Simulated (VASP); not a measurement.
Wanted: the native input for a VASP 6.6.1 run.

| Item | Value |
| --- | --- |
| Task | electric field gradients |
| Functional | PBEsol |
| Potentials or basis | VASP PAW PBE potentials, release 64 (Mg, Se) |
| Cutoff | 520 eV |
| k mesh | 7 × 7 × 4 |
| Occupations | fermi-dirac, width 0.01 eV |
| Spin | no spin polarisation |
| Dipole correction | no |
| Further INCAR settings | ALGO = Normal; EDIFF = 1e-08; NBANDS = 16 |

The structure of MgSe lies in POSCAR:

```
MgSe
1.0
    4.2636818855      0.0000000000      0.0000000000
   -2.1318409427      3.6924568265      0.0000000000
    0.0000000000      0.0000000000      6.8167178300
Mg Se
2 2
Direct
    0.6666666667      0.3333333333      0.4983122400
    0.3333333333      0.6666666667      0.9983122400
    0.6666666667      0.3333333333      0.8766877600
    0.3333333333      0.6666666667      0.3766877600
```

This cell differs from its parent crystal: equal xx and yy strain of +1 %.

The input as run:

INCAR

```
PREC = Accurate
ENCUT = 520
EDIFF = 1E-8
ISMEAR = -1
SIGMA = 0.01
LREAL = F
LASPH = T
NELM = 120
ALGO = Normal
ISIF = 2
LWAVE = F
LCHARG = F
GGA = PS
LEFG = T
NBANDS = 16
GGA_COMPAT = F
```

KPOINTS

```
regular mesh
0
Gamma
  7 7 4
```

Potentials or basis: VASP PAW PBE potentials, release 64 (Mg, Se).

Run with:

```console
$ cat potpaw_PBE.64/Mg/POTCAR potpaw_PBE.64/Se/POTCAR > POTCAR
$ mpirun -np 1 vasp_std > vasp.out
```

Results of the run:

| Property | Result |
| --- | --- |
| Pressure | -1.2 GPa |
| Largest force | 0.074 eV/Å |
| Band gap on the k mesh | 2.42 eV, direct |

Caveat: the cell differs from its parent crystal (equal xx and yy strain of +1 %); without QUAD_EFG the Cq values of the log hold for a quadrupole moment of 1 mb, not for the nuclei; the PAW data sets were made with another functional, which shifts forces and pressure a little.

Wall time 47 s on 1 thread of Intel Xeon 6975P-C (shared host), peak memory 0.24 GiB.
